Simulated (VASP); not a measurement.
CmAs: single point with PBE+U

CmAs:

```
Cm As
1.0
     0.00000    3.01874    3.01874
     3.01874    0.00000    3.01874
     3.01874    3.01874    0.00000
Cm As
1 1
Direct
  0.50000 0.50000 0.50000
  0.00000 0.00000 0.00000
```

* Program: VASP 6.6.1
* Task: single point
* Functional: PBE
* Potentials or basis: VASP PAW PBE potentials, release 64 (Cm, As)
* Cutoff: 520 eV
* k mesh: 8 × 8 × 8
* Occupations: gaussian, width 0.05 eV
* Spin: collinear spin
* Starting moments: [7.55, -0.15] μB
* Hubbard terms: Cm f U = 4.0 eV
* Dipole correction: no
* Further INCAR settings: ALGO = Normal; EDIFF = 1e-07; NBANDS = 22

- Pressure: -2.1 GPa
- Band gap on the k mesh: zero (filled and empty bands overlap)
- Net moment: 6.99 μB per cell
- Site moments: Cm +6.89; As -0.11 μB
- Valence electrons inside the program's atomic spheres: Cm 16.05; As 2.84

Levels at points of the mesh, in eV from the Fermi level:
Spin up:
```tsv
k point	band 12	band 13	band 14	band 15	band 16	band 17	band 18	band 19
(0.00, 0.00, 0.00)	-4.73	0.78	0.78	0.78	1.07	1.07	1.07	1.98
(0.50, 0.00, 0.00)	-4.69	-4.54	-2.16	-2.16	3.61	3.61	3.64	3.82
(0.50, 0.50, 0.00)	-4.76	-2.22	-0.74	-0.27	-0.27	2.52	3.14	4.54
```
Spin down:
```csv
k point,band 4,band 5,band 6,band 7,band 8,band 9,band 10,band 11,band 12,band 13
"(0.00, 0.00, 0.00)",-19.03,-10.82,-0.20,-0.20,-0.20,2.00,2.00,2.00,2.58,2.61
"(0.50, 0.00, 0.00)",-19.05,-9.27,-4.22,-1.90,-1.90,2.29,2.74,2.74,3.00,3.00
"(0.50, 0.50, 0.00)",-19.14,-10.01,-1.96,-0.70,-0.70,-0.01,2.87,2.88,2.97,2.97
```

Eigenvalues of the final occupation matrices:
| site | spin | trace | eigenvalues |
| --- | --- | --- | --- |
| site 1 f | 1 | 6.93 | 0.99 0.99 0.99 0.99 0.99 0.99 0.99 |
| site 1 f | 2 | 0.07 | 0.00 0.01 0.01 0.01 0.02 0.02 0.02 |

Run time: 56 s on 1 thread of Intel(R) Xeon(R) Platinum 8488C (Sapphire Rapids), with other jobs on the host, peak memory 0.25 GiB.

Caveat: the magnetic or orbital state may not be the lowest; spin-orbit coupling is left out, which moves the levels of the heavy elements; the U is typed as a test and isn't derived for this compound.
